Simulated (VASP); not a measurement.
Runs of VASP 6.6.1 on ZrO2. The structure is that of space group I4/mmm (No. 139), or close to it. The cells are those of the table. 

| cell | gap on the mesh (eV) | pressure (GPa) |
| --- | --- | --- |
| a = 3.517, b = 3.517, c = 3.764 Å, angles 57.6, 57.6, 64.7°, 3 atoms | 1.20 | (b) |
| a = 3.700, b = 3.700, c = 3.406 Å, angles 62.6, 62.6, 54.8°, 3 atoms | 1.26 | 0.2 |
| a = 3.546, b = 3.546, c = 3.675 Å, angles 58.8, 58.8, 62.4°, 3 atoms | 2.33 | -0.4 |
| a = 3.636, b = 3.636, c = 3.495 Å, angles 61.3, 61.3, 57.5°, 3 atoms | (a) | -0.4 |

Alike in all rows: task single point; level PBEsol; potentials or basis VASP PAW PBE potentials, release 64 (Zr_sv, O); no spin polarisation; k mesh 6 × 6 × 6; cutoff (eV) 600; smearing gaussian 0.02 eV.

Task: Estimate the missing entries.

Result: (a) 2.46; (b) 0.6.

Caveats: the PAW data sets were made with another functional, which shifts forces and pressure a little; the stress differs along the axes, from -21 to 44 GPa (at least some runs); the stress differs along the axes, from -47 to 24 GPa (at least some runs); the stress differs along the axes, from -11 to 21 GPa (at least some runs); the stress differs along the axes, from -23 to 11 GPa (at least some runs).

A k mesh can miss the band edges, and the runs leave out spin-orbit coupling on Zr.

Run times: 4 timed runs behind this (PBEsol single point; inputs of 3 atoms) took 21 to 25 s of wall time each, on one MPI rank of Intel Xeon Platinum 8259CL (Skylake/Cascade Lake). Launch command: `mpirun -np 1 vasp_std > vasp.out`. The hosts were shared with other jobs.
